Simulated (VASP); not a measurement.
Here is a VASP 6.6.1 calculation.

File INCAR:

```
PREC     = Accurate       # precision mode
ENCUT    = 600            # plane-wave cutoff, eV
EDIFF    = 1E-6           # SCF threshold, eV
ISMEAR   = 0              # smearing method
SIGMA    = 0.02           # smearing width, eV
LREAL    = False          # projectors in reciprocal space
LASPH    = True           # aspherical terms in the spheres
NELM     = 120            # most SCF steps
ALGO     = Normal         # electronic algorithm
ISIF     = 2              # what is computed and relaxed
LWAVE    = False          # write WAVECAR
LCHARG   = False          # write CHGCAR
GGA      = PE             # functional
NBANDS   = 18             # bands
GGA_COMPAT= False
```

KPOINTS

```
regular mesh
0
Gamma
  8 8 8
```

Contents of POSCAR:

```
HfO2
1.0
    0.0000000000      2.5488449750      2.5488449750
    2.5488449750      0.0000000000      2.5488449750
    2.5488449750      2.5488449750      0.0000000000
Hf O
1 2
Direct
    0.0000000000      0.0000000000      0.0000000000
    0.2500000000      0.2500000000      0.2500000000
    0.7500000000      0.7500000000      0.7500000000
```

Potentials or basis: VASP PAW PBE potentials, release 64 (Hf_pv, O).

Command:

```console
$ cat potpaw_PBE.64/Hf_pv/POTCAR potpaw_PBE.64/O/POTCAR > POTCAR
$ mpirun -np 1 vasp_std > vasp.out
```

Problem. What does it give for the pressure?

Solution. -3.9 GPa.

Problem. Estimate the band gap on the k mesh.

Solution. 3.76 eV.

Caveat: the cell stands under tension; spin-orbit coupling is left out, which moves the levels of the heavy elements. A k mesh can miss the band edges.

Timing: the PBE single point behind this (3 atoms in its input) took 22 s of wall time on one MPI rank of Intel Xeon (Emerald Rapids). The host was shared, so the time is rough.
